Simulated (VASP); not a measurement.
A run of VASP 6.6.1 is set up as follows.

The input INCAR:

```
SYSTEM = Sb
ALGO     = Normal         ! electronic algorithm
EDIFF    = 1E-6           ! SCF threshold, eV
ENCUT    = 500            ! plane-wave cutoff, eV
GGA      = PE             ! functional
GGA_COMPAT= .FALSE.      
ISIF     = 2              ! what is computed and relaxed
ISMEAR   = 0              ! smearing method
LASPH    = .TRUE.         ! aspherical terms in the spheres
LCHARG   = .FALSE.        ! write CHGCAR
LREAL    = .FALSE.        ! projectors in reciprocal space
LWAVE    = .FALSE.        ! write WAVECAR
NBANDS   = 12             ! bands
NELM     = 120            ! most SCF steps
PREC     = Accurate       ! precision mode
SIGMA    = 0.15           ! smearing width, eV
```

KPOINTS

```
k-points
0
G
  10 10 6
  0 0 0
```

The input POSCAR:

```
Sb
1.0
    3.3300000000      0.0000000000      0.0000000000
   -1.6650000000      2.8838650000      0.0000000000
    0.0000000000      0.0000000000      5.2300000000
Sb
2
Direct
    0.3333333333      0.6666666667      0.2500000000
    0.6666666667      0.3333333333      0.7500000000
```

Potentials or basis: VASP PAW PBE potentials, release 64 (Sb).

Run with:

```sh
$ cat potpaw_PBE.64/Sb/POTCAR > POTCAR
$ mpirun -np 1 vasp_std > vasp.out
```

Problem. Predict the band gap on the k mesh.

Solution. Zero (bands 5 and 6 overlap by 7.56 eV).

Problem. Estimate the pressure.

Solution. 6.5 GPa.

Stress tensor (GPa, compression positive):
```
5.75 0.00 0.00
0.00 5.75 0.00
0.00 0.00 7.87
```

Caveat: the cell stands under pressure; spin-orbit coupling is left out, which moves the levels of the heavy elements.

The PBE single point behind this (2 atoms in its input) needed 15 s of wall time on one MPI rank of AMD EPYC 7R13 (Zen 3). The host was shared, so the time is rough.
